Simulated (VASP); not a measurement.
**SiO2: single point with r2SCAN**

SiO2:

```xyz
12
Lattice="4.9855 0.0000 0.0000 0.0000 4.9855 0.0000 0.0000 0.0000 6.9285" Properties=species:S:1:pos:R:3 pbc="T T T"
Si    3.9967    0.9889    5.1964
Si    3.4817    3.4817    3.4643
Si    0.9889    3.9967    1.7321
Si    1.5039    1.5039    0.0000
O     0.5371    1.1890    5.6764
O     1.3038    3.0299    0.4800
O     4.4484    3.7965    2.2122
O     3.6818    1.9556    3.9443
O     3.0299    1.3038    6.4485
O     3.7965    4.4484    4.7164
O     1.9556    3.6818    2.9842
O     1.1890    0.5371    1.2521
```

```yaml
Program: VASP 6.6.1
Task: single point
Functional: r2SCAN
Potentials_or_basis: VASP PAW PBE potentials, release 64 (Si, O)
Cutoff: 660 eV
k_mesh: 6 × 6 × 4
Occupations: fermi-dirac, width 0.05 eV
Spin: no spin polarisation
Dipole_correction: no
Further_INCAR_settings: ALGO = Normal; EDIFF = 1e-06; NBANDS = 44
```

```
Pressure               : -0.1 GPa
Largest force          : 0.031 eV/Å
Band gap on the k mesh : 6.34 eV
```

Forces on the atoms (eV/Å):
```
Si   0.022 -0.022  0.000
Si  -0.022 -0.022  0.000
Si  -0.022  0.022  0.000
Si   0.022  0.022  0.000
O   -0.002  0.000  0.008
O    0.000 -0.002  0.008
O    0.002  0.000  0.008
O    0.000  0.002  0.008
O   -0.002  0.000 -0.008
O    0.000  0.002 -0.008
O    0.002  0.000 -0.008
O    0.000 -0.002 -0.008
```

Levels at points of the mesh, in eV from the valence-band top:
```
           k point  band 29  band 30  band 31  band 32  band 33  band 34  band 35  band 36
(0.00, 0.00, 0.00)    -0.69    -0.30    -0.30     0.00     6.34     9.63     9.63    10.10
(0.50, 0.00, 0.00)    -0.65    -0.65    -0.49    -0.49     8.45     8.45    10.04    10.04
(0.50, 0.50, 0.00)    -0.60    -0.60    -0.55    -0.55     9.45     9.45     9.63     9.63
(0.00, 0.00, 0.50)    -0.54    -0.54    -0.40    -0.40     7.62     7.62    10.33    10.33
(0.50, 0.00, 0.50)    -0.94    -0.94    -0.18    -0.18     8.90     8.90     9.59     9.59
(0.50, 0.50, 0.50)    -0.62    -0.62    -0.62    -0.62     9.97     9.97     9.97     9.97
```

Run time: 28 min on 1 thread of Oxide Virtual Turin-like Processor, with other jobs on the host, peak memory 0.46 GiB.

Caveat: the PAW data sets were made with another functional, which shifts forces and pressure a little. A k mesh can miss the band edges.
